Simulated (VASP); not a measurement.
# BeSiSb2 (R3m) in VASP: further runs

BeSiSb2 is run at these levels: PBE, r2SCAN; tasks: relaxation of cell and atoms, single point.

Everything below comes from runs of VASP 6.6.1. Logs are shortened: lines on timing, memory, paths and dates and some standing lists are left out, and cuts for length are marked.

## (1) The cell of the first run

The structure is trigonal, space group R3m (No. 160). The conventional cell has a = 3.914 Å, b = 3.914 Å, c = 19.173 Å, α = 90.00°, β = 90.00°, γ = 120.00°. Within 3.2 Å of Be (site symmetry 3m) lie 4 Sb at 2.40 Å. Within 3.2 Å of Si (site symmetry 3m) lie 4 Sb at 2.40 Å. Sb (site symmetry 3m) has 1 Si at 2.40 Å and 3 Be at 2.40 Å within 3.2 Å. Sb (site symmetry 3m) has 1 Be at 2.40 Å and 3 Si at 2.40 Å within 3.2 Å.

## (2) Relaxation of cell and atoms, PBE

The input, INCAR:

```
PREC     = Accurate       # precision mode
ENCUT    = 600            # plane-wave cutoff, eV
EDIFF    = 1E-7           # SCF threshold, eV
ISMEAR   = -1             # smearing method
SIGMA    = 0.02           # smearing width, eV
LREAL    = F              # projectors in reciprocal space
LASPH    = T              # aspherical terms in the spheres
NELM     = 100            # most SCF steps
ALGO     = Normal         # electronic algorithm
ISIF     = 3              # what is computed and relaxed
LWAVE    = F              # write WAVECAR
LCHARG   = F              # write CHGCAR
GGA      = PE             # functional
IBRION   = 2              # ionic algorithm
NSW      = 80             # ionic steps
EDIFFG   = -0.005         # ionic threshold
```

The input, KPOINTS:

```
Automatic mesh
0
Gamma
  8 8 8
```

The input, POSCAR:

```
BeSiSb2
1.0
    1.9568565307      1.1297916448      6.3910666667
   -1.9568565307      1.1297916448      6.3910666667
    0.0000000000     -2.2595832895      6.3910666667
Be Si Sb
1 1 2
Direct
    1.0000000000      0.0000000000      0.0000000000
    0.5000000000      0.5000000000      0.5000000000
    0.3750000000      0.3750000000      0.3750000000
    0.8750000000      0.8750000000      0.8750000000
```

Potentials or basis: VASP PAW PBE potentials, release 64 (Be, Si, Sb).

Started as:

```bash
> cat potpaw_PBE.64/Be/POTCAR potpaw_PBE.64/Si/POTCAR potpaw_PBE.64/Sb/POTCAR > POTCAR
> mpirun -np 1 vasp_std > vasp.out
```

OUTCAR:

```text
PREC = Accurate
   ENCUT = 600
   EDIFF = 1E-7
   ISMEAR = -1
   LREAL = F
   LASPH = T
   NELM = 100
   ISIF = 3
   GGA = PE
   IBRION = 2
   NSW = 80
   EDIFFG = -0.005

 ion  position               nearest neighbor table
   1  0.000  0.000  0.000-   4 2.40   3 2.40   3 2.40   3 2.40
   2  0.500  0.500  0.500-   3 2.40   4 2.40   4 2.40   4 2.40
   3  0.375  0.375  0.375-   2 2.40   1 2.40   1 2.40   1 2.40
   4  0.875  0.875  0.875-   1 2.40   2 2.40   2 2.40   2 2.40

  LATTYP: Found a trigonal (rhomboedric) cell.
 ALAT       =     6.7787498686
 COS(alpha) =     0.8333333333

  Lattice vectors:

 A1 = (   1.9568565307,   1.1297916448,   6.3910666667)
 A2 = (  -1.9568565307,   1.1297916448,   6.3910666667)
 A3 = (   0.0000000000,  -2.2595832895,   6.3910666667)

Analysis of symmetry for initial positions (statically):
=====================================================================
 Subroutine PRICEL returns:
 Original cell was already a primitive cell.

 Routine SETGRP: Setting up the symmetry group for a
 trigonal (rhombohedral) supercell.

 Subroutine GETGRP returns: Found  6 space group operations
 (whereof  6 operations were pure point group operations)
 out of a pool of 12 trial point group operations.

The static configuration has the point symmetry C_3v.

Analysis of symmetry for dynamics (positions and initial velocities):
=====================================================================
 Subroutine PRICEL returns:
 Original cell was already a primitive cell.

 Routine SETGRP: Setting up the symmetry group for a
 trigonal (rhombohedral) supercell.

 Subroutine GETGRP returns: Found  6 space group operations
 (whereof  6 operations were pure point group operations)
 out of a pool of 12 trial point group operations.

The dynamic configuration has the point symmetry C_3v.

 Subroutine INISYM returns: Found  6 space group operations
 (whereof  6 operations are pure point group operations),
 and found     1 'primitive' translations

----------------------------------------------------------------------------------------

                                     Primitive cell

  volume of cell :      84.7778

  direct lattice vectors                    reciprocal lattice vectors
     1.956856531  1.129791645  6.391066667     0.255511833  0.147519826  0.052156135
    -1.956856531  1.129791645  6.391066667    -0.255511833  0.147519826  0.052156135
     0.000000000 -2.259583290  6.391066667     0.000000000 -0.295039652  0.052156135

  length of vectors
[... 112 lines left out ...]
   LHFCALC =     F    Hartree Fock is set to
   AEXX    =    0.0000 exact exchange contribution
   IVDW    =     0    specifies the selected vdW correction
   LEPSILON=     F    determine dielectric tensor
   LRPA    =     F    only Hartree local field effects (RPA)
 conjugate gradient relaxation of ions
 non-spin polarized calculation
  energy-cutoff  :      600.00
  volume of cell :       84.78
 maximum number of plane-waves:      2848
   NGX = 27   NGY = 27   NGZ = 27

--------------------------------------- Ionic step        1  -------------------------------------------

 number of electron      16.0000000 magnetization

 Free energy of the ion-electron system (eV)
  ---------------------------------------------------
  ext. energy  EPLUGINS =         0.00000000
  ---------------------------------------------------
  free energy    TOTEN  =       -15.66692605 eV

  energy without entropy =      -15.66559355  energy(sigma->0) =      -15.66625980

------------------------ aborting loop because EDIFF is reached ----------------------------------------

  FORCE on cell =-STRESS in cart. coord.  units (eV):
  Direction    XX          YY          ZZ          XY          YZ          ZX
  --------------------------------------------------------------------------------------
  -------------------------------------------------------------------------------------
  Total        8.9866690      8.9866690      8.3792951      0.0000000      0.0000000      0.0000000
  in kB      169.8350751    169.8350751    158.3565844      0.0000000      0.0000000      0.0000000
  external PRESSURE =     166.0089116 kB  Pullay stress =       0.0000000 kB
[... 25 lines left out ...]
--------------------------------------- Ionic step        2  -------------------------------------------

 number of electron      16.0000000 magnetization

 E-fermi :   4.3119     XC(G=0):  -8.4627

 val. band max:        4.2735537386   @ k =   0.1250   0.0000   0.0000
 cond. band min:       4.3553182565   @ k =   0.3750   0.3750   0.2500
 fundamental gap:      0.0817645179
 Fermi energy:         4.3119218661

 k-point     1 :       0.0000    0.0000    0.0000
  band No.  band energies     occupation
      1      -7.1329      2.00000
      2      -4.8006      2.00000
      3      -2.0957      2.00000
      4       2.5802      2.00000
      5       2.5802      2.00000
      6       3.4111      2.00000
      7       3.8882      2.00000
      8       4.6620      0.00000
      9       4.6620      0.00000
     10       5.9332      0.00000
     11       5.9332      0.00000
     12       6.4498      0.00000
[... 414 lines left out ...]
  FREE ENERGIE OF THE ION-ELECTRON SYSTEM (eV)
  ---------------------------------------------------
  free  energy   TOTEN  =       -16.7591931772 eV

  energy  without entropy=      -16.7585573592  energy(sigma->0) =      -16.75887527

[... ionic steps 4 to 12 ...]

--------------------------------------- Ionic step       13  -------------------------------------------

 number of electron      16.0000000 magnetization

------------------------ aborting loop because EDIFF is reached ----------------------------------------
[... 71 lines left out ...]
--------------------------------------- Ionic step       15  -------------------------------------------

 number of electron      16.0000000 magnetization

 Free energy of the ion-electron system (eV)
  ---------------------------------------------------
  ext. energy  EPLUGINS =         0.00000000
  ---------------------------------------------------
  free energy    TOTEN  =       -16.91850371 eV

  energy without entropy =      -16.91749806  energy(sigma->0) =      -16.91800088

 E-fermi :   5.6091     XC(G=0):  -8.9983

 val. band max:        5.5894437216   @ k =   0.0000   0.0000   0.0000
 cond. band min:       5.6161420718   @ k =   0.2500   0.2500   0.1250
 fundamental gap:      0.0266983502
 Fermi energy:         5.6090664237

 k-point     1 :       0.0000    0.0000    0.0000
  band No.  band energies     occupation
      1      -6.5100      2.00000
      2      -4.0195      2.00000
      3      -1.2771      2.00000
      4       3.9175      2.00000
      5       3.9175      2.00000
      6       5.2370      2.00000
      7       5.5894      1.45467
      8       5.8467      0.00001
      9       5.8467      0.00001
     10       7.3751      0.00000
     11       7.3751      0.00000
     12       7.8910      0.00000
[... 376 lines left out ...]
  FREE ENERGIE OF THE ION-ELECTRON SYSTEM (eV)
  ---------------------------------------------------
  free  energy   TOTEN  =       -16.9185037126 eV

  energy  without entropy=      -16.9174980560  energy(sigma->0) =      -16.91800088

 reached required accuracy - stopping structural energy minimisation
```

OSZICAR:

```text
N       E                     dE             d eps       ncg     rms          rms(c)
DAV:   1     0.732438732634E+02    0.73244E+02   -0.63641E+03  1560   0.121E+03
DAV:   2    -0.114334278914E+02   -0.84677E+02   -0.79640E+02  1980   0.176E+02
DAV:   3    -0.163802960977E+02   -0.49469E+01   -0.48158E+01  2056   0.522E+01
DAV:   4    -0.164771330905E+02   -0.96837E-01   -0.96148E-01  1952   0.788E+00
[... 134 lines left out ...]
DAV:   1    -0.169185091280E+02   -0.33408E-04   -0.70132E-04  1588   0.188E-01    0.141E-02
DAV:   2    -0.169185062009E+02    0.29270E-05   -0.36473E-05  1984   0.393E-02    0.660E-03
DAV:   3    -0.169185040320E+02    0.21689E-05   -0.41825E-06  1908   0.139E-02    0.225E-03
DAV:   4    -0.169185037331E+02    0.29896E-06   -0.10001E-06  1968   0.629E-03    0.892E-04
DAV:   5    -0.169185037126E+02    0.20491E-07   -0.57522E-08   936   0.180E-03
  15 F= -.16918504E+02 E0= -.16918001E+02  d E =-.279907E-04
```

It took 34 min on 1 thread of AMD EPYC 7R43 (Zen 3), shared host; peak memory 0.49 GiB.

Results:

```yaml
Free_energy: -16.9185 eV
Relaxed_volume: 25.04 Å³/atom
Relaxed_cell: a = 7.158 Å, b = 7.158 Å, c = 7.158 Å, α = 33.62°, β = 33.62°, γ = 33.62°
Space_group_after_relaxing_to_0.05_Å: R3m (No. 160)
Energy_gained_by_relaxing: 312.9 meV/atom
Ionic_steps: 15
Pressure_after_relaxing: 0.0 GPa
Largest_force_after_relaxing: 0.004 eV/Å
Band_gap_on_the_k_mesh: zero (band 8 reaches 5.85 eV, above the bottom of band 9 at 5.34 eV)
```

Forces in eV/Å, atoms in the order of the input:
```
Be   0.000  0.000  0.004
Si   0.000  0.000 -0.002
Sb   0.000  0.000 -0.003
Sb   0.000  0.000  0.001
```

The path:
```csv
step,energy change (eV),largest force (eV/Å),pressure (GPa),volume (Å³)
1,0.0000,2.9815,16.60,84.78
2,-0.9060,0.6495,-5.42,114.68
3,-1.0923,0.7746,-1.33,104.20
4,-1.0921,0.7909,-1.11,103.79
5,-1.1831,0.5661,-0.64,102.16
6,-1.2326,0.4405,0.26,99.65
7,-1.2335,0.4006,0.13,99.96
8,-1.2456,0.1334,0.11,99.92
9,-1.2460,0.1420,0.10,99.92
10,-1.2504,0.0725,-0.01,100.18
11,-1.2514,0.0175,-0.10,100.38
12,-1.2514,0.0190,-0.10,100.37
13,-1.2515,0.0148,0.06,100.09
14,-1.2515,0.0139,0.03,100.15
15,-1.2516,0.0036,0.01,100.16
```

Final structure:
```yaml
crystal:
  lattice:
    - [2.07004, 1.19514, 6.74764]
    - [-2.07004, 1.19514, 6.74764]
    - [0.00000, -2.39028, 6.74764]
  atoms:
    - { symbol: Be, position: [0.00738, 0.00738, 0.00738] }
    - { symbol: Si, position: [0.49321, 0.49321, 0.49321] }
    - { symbol: Sb, position: [0.36582, 0.36582, 0.36582] }
    - { symbol: Sb, position: [0.88359, 0.88359, 0.88359] }
```

Caveat: the volume moved by over 15 % at a fixed basis, so the end points are rough; spin-orbit coupling is left out, which moves the levels of the heavy elements.

[end of part 1 of 2]
